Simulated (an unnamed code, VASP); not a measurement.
**Ru: VASP beside the unnamed code**

Contents of INCAR:

```
SYSTEM = Ru
ALGO = Fast ; EDIFF = 1E-6
ENCUT = 520 ; GGA = PS
ISIF = 2 ; ISMEAR = 0
LASPH = .True. ; LCHARG = .False.
LREAL = .False. ; LWAVE = .False.
NBANDS = 21 ; NELM = 80
PREC = Accurate ; SIGMA = 0.15
```

KPOINTS

```
k-points
0
Gamma
  18 18 10
  0 0 0
```

Contents of POSCAR:

```
Ru
1.0
    2.5820973631      0.0000000000      0.0000000000
   -1.2910486816      2.2361619115      0.0000000000
    0.0000000000      0.0000000000      4.2523798378
Ru
2
Direct
    0.3133061610      0.6266123220      0.2500000000
    0.6866938390      0.3733876780      0.7500000000
```

Input for the unnamed code:

```yaml
crystal:
  lattice:
    - [2.5820973631, 0.0, 0.0]
    - [-1.2910486816, 2.2361619115, 0.0]
    - [0.0, 0.0, 4.2523798378]
  atoms:
    - { symbol: Ru, position: [0.313306161, 0.626612322, 0.25] }
    - { symbol: Ru, position: [0.686693839, 0.373387678, 0.75] }
basis:
  ecutwfc: 420
kpoints:
  mp_grid: { grid: [18, 18, 10] }
hamiltonian:
  xc: pbesol
  pseudopotentials: { kind: paw, paw: { folder: soft_1 } }
scf:
  occupations: { method: gaussian, width: 0.15 }
output:
  forces: true
  stress: true
  eigenvalues: true
```

Change from the starting cell: mode 5 frozen in at -0.093 Å, equal normal strain along x and y -0.0400.

Alike in both runs: task single point; functional PBEsol; k mesh 18 × 18 × 10; occupations gaussian, width 0.15 eV; no spin polarisation.

|  | VASP | unnamed code |
| --- | --- | --- |
| version | VASP 6.6.1 | unnamed code |
| potentials or method | VASP PAW PBE potentials, release 64 (Ru_pv) | scalar-relativistic, plane waves, PAW |
| plane-wave cutoff (eV) | 520 | 420 |
| valence electrons in the cell | 28 | 32 |

```tsv
	VASP	unnamed code	unnamed code less VASP
gap on the k mesh at the Fermi level (eV)	none	none	-
pressure (GPa)	36.4	36.4	-0.03
traceless stress, the component that is largest in VASP (GPa)	-13.66	-13.68	-0.017
rms of the force components (eV/Å)	0.893	0.894	+0.0009
```

VASP's potentials were made for PBE, not for PBEsol, and the unnamed code warns of the same on its side. Atom by atom the forces differ by 0.001 eV/Å (rms over components). A gap of «none» marks a metal or a gap that the smearing closes. Both programs put the cell under a high pressure, so it lies far from rest at this level. VASP's potentials hold 28 valence electrons a cell and the unnamed code's 32, so a difference there can come from the potentials and not from the codes.

How long it took:

- unnamed code: 5.9 s of wall time on 1 thread of an Intel Xeon 6975P-C (Granite Rapids), started by `dft run input.yaml --threads 1 --pin off --max-ram 2048MiB --backend cpu --events-out ev --progress --plain --runs-dir out`.

Each run was timed once on a host shared with other jobs, which can slow it. A time includes anything else that the run computed. The unnamed code was a development build.
